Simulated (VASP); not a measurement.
The system is AgP4.

```
Ag P
1.0
     5.41322    0.00000    0.00000
     2.70661   -5.67456    0.00000
     2.09022    0.00000   -5.54918
Ag P
2 8
Direct
  0.06241 0.87518 0.75000
  0.93759 0.12482 0.25000
  0.36236 0.82282 0.32203
  0.81482 0.82282 0.17797
  0.63764 0.17718 0.67797
  0.18518 0.17718 0.82203
  0.49503 0.55770 0.81004
  0.94727 0.55770 0.68996
  0.50497 0.44230 0.18996
  0.05273 0.44230 0.31004
```

| Quantity | Value |
| --- | --- |
| Program | VASP 6.6.1 |
| Task | relaxation of the atoms |
| Functional | PBE |
| Potentials or basis | VASP PAW PBE potentials, release 64 (Ag, P) |
| Cutoff | 520 eV |
| k mesh | 4 × 4 × 3 |
| Occupations | fermi-dirac, width 0.1 eV |
| Spin | no spin polarisation |

At the start: pressure 9.5 GPa; volume 17.05 Å³/atom.

**Question.** How do energy, volume and symmetry change on relaxing?

**Answer.** Over 27 steps the energy falls by 150.7 meV/atom at a fixed cell; space group C2/c (No. 15, to 0.1 Å) before and after.

The path:
| step | energy change (eV) | largest force (eV/Å) | pressure (GPa) |
| --- | --- | --- | --- |
| 1 | 0.0000 | 2.9125 | 9.54 |
| 2 | -1.4313 | 0.4801 | 11.05 |
| 3 | -1.4318 | 0.4447 | 10.96 |
| 4 | -1.4661 | 0.0930 | 11.12 |
| 5 | -1.4661 | 0.0935 | 11.12 |
| 6 | -1.4672 | 0.0767 | 11.14 |
| 7 | -1.4689 | 0.1299 | 11.21 |
| 8 | -1.4695 | 0.1241 | 11.21 |
| 9 | -1.4711 | 0.1076 | 11.20 |
| 10 | -1.4737 | 0.0859 | 11.19 |
| 11 | -1.4769 | 0.1075 | 11.18 |
| 12 | -1.4752 | 0.2448 | 11.15 |
| 13 | -1.4776 | 0.1494 | 11.16 |
| 14 | -1.4787 | 0.1453 | 11.16 |
| 15 | -1.4819 | 0.1326 | 11.18 |
| 16 | -1.4870 | 0.1427 | 11.19 |
| 17 | -1.4908 | 0.2432 | 11.21 |
| 18 | -1.4971 | 0.2110 | 11.22 |
| 19 | -1.5019 | 0.1653 | 11.24 |
| 20 | -1.5020 | 0.1556 | 11.25 |
| 21 | -1.5048 | 0.1010 | 11.18 |
| 22 | -1.5057 | 0.0651 | 11.12 |
| 23 | -1.5067 | 0.0200 | 11.15 |
| 24 | -1.5067 | 0.0211 | 11.15 |
| 25 | -1.5068 | 0.0135 | 11.16 |
| 26 | -1.5068 | 0.0141 | 11.17 |
| 27 | -1.5069 | 0.0080 | 11.17 |

Final structure:
```
Ag P
1.0
     5.41322    0.00000    0.00000
     2.70661   -5.67456    0.00000
     2.09022    0.00000   -5.54918
Ag P
2 8
Direct
  0.08194 0.83612 0.75000
  0.91806 0.16388 0.25000
  0.37544 0.83171 0.30566
  0.79284 0.83171 0.19434
  0.62456 0.16829 0.69434
  0.20716 0.16829 0.80566
  0.52788 0.51584 0.80700
  0.95628 0.51584 0.69300
  0.47212 0.48416 0.19300
  0.04372 0.48416 0.30700
```

Caveat: the k points lie up to 0.38 Å⁻¹ apart, too coarse for converged energies and pressures of a metal.

The PBE relaxation behind this (10 atoms in its input) took 32 min (wall time) on one MPI rank of AMD EPYC (Zen 3). The command was `mpirun -np 1 vasp_std > vasp.out`. The host was shared, so the time is rough.
